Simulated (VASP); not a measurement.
# Sr in VASP: single point with revPBE

Aim: the single point of Sr with revPBE.

Everything below comes from runs of VASP 6.6.1. Logs are shortened: lines on timing, memory, paths and dates and some standing lists are left out, and cuts for length are marked.

## (1) The cell of the first run

The cell holds a single atom in a box, 1 atom: a = 14.000 Å, b = 14.400 Å, c = 14.800 Å, α = 90.00°, β = 90.00°, γ = 90.00°.

## (2) Single point, revPBE, collinear spin, zero start

Input file INCAR:

```
PREC = Accurate ; ENCUT = 400
EDIFF = 1E-6 ; ISMEAR = -1
SIGMA = 0.01 ; LREAL = F
LASPH = T ; NELM = 200
ALGO = Normal ; ISIF = 2
LWAVE = F ; LCHARG = T
ISPIN = 2 ; MAGMOM = 0.01
LORBIT = 11 ; GGA = RE
LELF = T ; LVHAR = T
NBANDS = 15 ; ISYM = 0
GGA_COMPAT = F
```

Input file KPOINTS:

```
Automatic mesh
0
Gamma
  1 1 1
```

Input file POSCAR:

```
Sr
1.0
   14.0000000000      0.0000000000      0.0000000000
    0.0000000000     14.4000000000      0.0000000000
    0.0000000000      0.0000000000     14.8000000000
Sr
1
Direct
    0.5000000000      0.5000000000      0.5000000000
```

Potentials or basis: VASP PAW PBE potentials, release 64 (Sr_sv).

The run is started by

```
cat potpaw_PBE.64/Sr_sv/POTCAR > POTCAR
mpirun -np 1 vasp_gam > vasp.out
```

OUTCAR:

```text
PREC = Accurate
   ENCUT = 400
   EDIFF = 1E-6
   ISMEAR = -1
   LREAL = F
   LASPH = T
   NELM = 200
   ISIF = 2
   ISPIN = 2
   LORBIT = 11
   GGA = RE
   ISYM = 0

 ion  position               nearest neighbor table
   1  0.500  0.500  0.500-

IMPORTANT INFORMATION: All symmetrisations will be switched off!
NOSYMM: (Re-)initialisation of all symmetry stuff for point group C_1.

----------------------------------------------------------------------------------------

                                     Primitive cell

  volume of cell :    2983.6800

  direct lattice vectors                    reciprocal lattice vectors
    14.000000000  0.000000000  0.000000000     0.071428571  0.000000000  0.000000000
     0.000000000 14.400000000  0.000000000     0.000000000  0.069444444  0.000000000
     0.000000000  0.000000000 14.800000000     0.000000000  0.000000000  0.067567568

  length of vectors
    14.000000000 14.400000000 14.800000000     0.071428571  0.069444444  0.067567568

  position of ions in fractional coordinates (direct lattice)
     0.500000000  0.500000000  0.500000000

  ion indices of the primitive-cell ions
   primitive index   ion index
                 1           1

----------------------------------------------------------------------------------------

 KPOINTS: Automatic mesh

Automatic generation of k-mesh.
 Grid dimensions read from file:
 generate k-points for:    1    1    1

 Generating k-lattice:

  Cartesian coordinates                     Fractional coordinates (reciprocal lattice)
     0.071428571  0.000000000  0.000000000     1.000000000  0.000000000  0.000000000
     0.000000000  0.069444444  0.000000000     0.000000000  1.000000000  0.000000000
     0.000000000  0.000000000  0.067567568     0.000000000  0.000000000  1.000000000

  Length of vectors
     0.071428571  0.069444444  0.067567568

  Shift w.r.t. Gamma in fractional coordinates (k-lattice)
     0.000000000  0.000000000  0.000000000

 Subroutine IBZKPT returns following result:
 ===========================================

 Found      1 irreducible k-points:

 Following reciprocal coordinates:
            Coordinates               Weight
  0.000000  0.000000  0.000000      1.000000
   k-points           NKPTS =      1   k-points in BZ     NKDIM =      1   number of bands    NBANDS=     15
   number of dos      NEDOS =    301   number of ions     NIONS =      1
   total plane-waves  NPLWV = 903168
   dimension x,y,z NGX =    96 NGY =   96 NGZ =   98
   dimension x,y,z NGXF=   192 NGYF=  192 NGZF=  196
   ions per type =               1
   NGX,Y,Z   is equivalent  to a cutoff of  11.40, 11.08, 11.01 a.u.
   NGXF,Y,Z  is equivalent  to a cutoff of  22.80, 22.17, 22.02 a.u.
 SYSTEM =  unknown system
   PREC   = accura    normal or accurate (medium, high low for compatibility)
   ISTART =      0    job   : 0-new  1-cont  2-samecut
   ICHARG =      2    charge: 1-file 2-atom 10-const
   ISPIN  =      2    spin polarized calculation?
   LNONCOLLINEAR =      F non collinear calculations
   LSORBIT =      F    spin-orbit coupling
   LASPH  =      T    aspherical Exc in radial PAW
   ENCUT  =  400.0 eV  29.40 Ry    5.42 a.u.  22.83 23.48 24.14*2*pi/ulx,y,z
   NELM   =    200;   NELMIN=  2; NELMDL= -5     # of ELM steps
   EDIFF  = 0.1E-05   stopping-criterion for ELM
   LREAL  =      F    real-space projection
   EDIFFG = 0.1E-04   stopping-criterion for IOM
   NSW    =      0    number of steps for IOM
   IBRION =     -1    ionic relax: 0-MD 1-quasi-New 2-CG
   NFREE  =      0    steps in history (QN), initial steepest desc. (CG)
   ISIF   =      2    stress and relaxation
   ISYM   =      0    0-nonsym 1-usesym 2-fastsym
   POTIM  = 0.5000    time-step for ionic-motion
   TEBEG  =    0.0;   TEEND  =   0.0 temperature during run
   PSTRESS=    0.0 pullay stress
   NELECT =      10.0000    total number of electrons
   NUPDOWN=      -1.0000    fix difference up-down
   EMIN   =  10.00;   EMAX   =-10.00  energy-range for DOS
   EFERMI =   0.00;   METHOD = LEGACY
   ISMEAR =    -1;   SIGMA  =   0.01  broadening in eV -4-tet -1-fermi 0-gaus
   EFERMI_NEDOS =   21; number of points for ismear=-14 and -15
   IALGO  =     38    algorithm
   IMIX   =      4    mixing-type and parameters
     AMIX     =   0.40;   BMIX     =  1.00
     AMIX_MAG =   1.60;   BMIX_MAG =  1.00
  volume/ion in A,a.u.               =    2983.68     20134.87
  Fermi-wavevector in a.u.,A,eV,Ry     =   0.244995  0.462974  0.816657  0.060023
  Thomas-Fermi vector in A             =   1.055438
   LORBIT       =     11    0 simple, 1 ext, 2 COOP (PROOUT), +10 PAW based schemes
   GGA     = RE    functional components
   LHFCALC =     F    Hartree Fock is set to
   AEXX    =    0.0000 exact exchange contribution
   IVDW    =     0    specifies the selected vdW correction
   LEPSILON=     F    determine dielectric tensor
   LRPA    =     F    only Hartree local field effects (RPA)
 spin polarized calculation
  energy-cutoff  :      400.00
  volume of cell :     2983.68
 maximum number of plane-waves:     27122
 NGX is ok and might be reduce to    90

 number of electron      10.0000000 magnetization      -0.0000023

 number of electron      10.0000000 magnetization       0.0000014

 Free energy of the ion-electron system (eV)
  ---------------------------------------------------
  ext. energy  EPLUGINS =         0.00000000
  ---------------------------------------------------
  free energy    TOTEN  =        -0.02881787 eV

  energy without entropy =       -0.02881787  energy(sigma->0) =       -0.02881787

 E-fermi :  -3.1352     XC(G=0):  -0.6808

 val. band max:       -3.3765179875   @ k =   0.0000   0.0000   0.0000
 cond. band min:      -1.1612629779   @ k =   0.0000   0.0000   0.0000
 fundamental gap:      2.2152550096
 Fermi energy:        -3.1352109450

 spin component 1

 k-point     1 :       0.0000    0.0000    0.0000
  band No.  band energies     occupation
      1     -40.7972      1.00000
      2     -22.7209      1.00000
      3     -22.7209      1.00000
      4     -22.7209      1.00000
      5      -3.3765      1.00000
      6      -1.1613      0.00000
      7      -1.1586      0.00000
      8      -1.1551      0.00000
      9      -1.1392      0.00000
     10      -1.1382      0.00000
     11      -1.1342      0.00000
     12      -1.1340      0.00000
     13      -1.1338      0.00000
     14      -0.2415      0.00000
     15       0.3714      0.00000
 Fermi energy:        -3.1352109450

 spin component 2

 k-point     1 :       0.0000    0.0000    0.0000
  band No.  band energies     occupation
      1     -40.7972      1.00000
      2     -22.7209      1.00000
      3     -22.7209      1.00000
      4     -22.7209      1.00000
      5      -3.3765      1.00000
      6      -1.1613      0.00000
      7      -1.1586      0.00000
      8      -1.1551      0.00000
      9      -1.1392      0.00000
     10      -1.1382      0.00000
     11      -1.1342      0.00000
     12      -1.1340      0.00000
     13      -1.1339      0.00000
     14      -0.2405      0.00000
     15       0.3728      0.00000

------------------------ aborting loop because EDIFF is reached ----------------------------------------

  FORCE on cell =-STRESS in cart. coord.  units (eV):
  Direction    XX          YY          ZZ          XY          YZ          ZX
  --------------------------------------------------------------------------------------
  -------------------------------------------------------------------------------------
  Total       -0.0132879     -0.0115962     -0.0100935      0.0000028      0.0000028     -0.0000066
  in kB       -0.0071354     -0.0062269     -0.0054200      0.0000015      0.0000015     -0.0000036
  external PRESSURE =      -0.0062608 kB  Pullay stress =       0.0000000 kB

 VOLUME and BASIS-vectors are now :
 -----------------------------------------------------------------------------
  energy-cutoff  :      400.00
  volume of cell :     2983.68
      direct lattice vectors                 reciprocal lattice vectors
    14.000000000  0.000000000  0.000000000     0.071428571  0.000000000  0.000000000
     0.000000000 14.400000000  0.000000000     0.000000000  0.069444444  0.000000000
     0.000000000  0.000000000 14.800000000     0.000000000  0.000000000  0.067567568

 POSITION                                       TOTAL-FORCE (eV/Angst)
 -----------------------------------------------------------------------------------
      7.00000      7.20000      7.40000         0.000003      0.000001      0.000004
 -----------------------------------------------------------------------------------
    total drift:                                0.000003      0.000001      0.000004

  FREE ENERGIE OF THE ION-ELECTRON SYSTEM (eV)
  ---------------------------------------------------
  free  energy   TOTEN  =        -0.0288178743 eV

  energy  without entropy=       -0.0288178743  energy(sigma->0) =       -0.02881787

 total charge

# of ion       s       p       d       tot
------------------------------------------
    1        2.146   5.628   0.000   7.774

 magnetization (x)

# of ion       s       p       d       tot
------------------------------------------
    1       -0.000   0.000  -0.000  -0.000
```

It took 9 min on 1 thread of Intel Xeon 8481C, shared host; peak memory 1.9 GiB.

What came out:

```yaml
Free_energy: -0.0288 eV
Pressure: 0.0 GPa
Band_gap_on_the_k_mesh: 2.22 eV
Net_moment: 0.00 μB per cell
Valence_electrons_inside_the_program's_atomic_spheres: Sr 7.77
```

Caveat: the PAW data sets were made with another functional, which shifts forces and pressure a little.
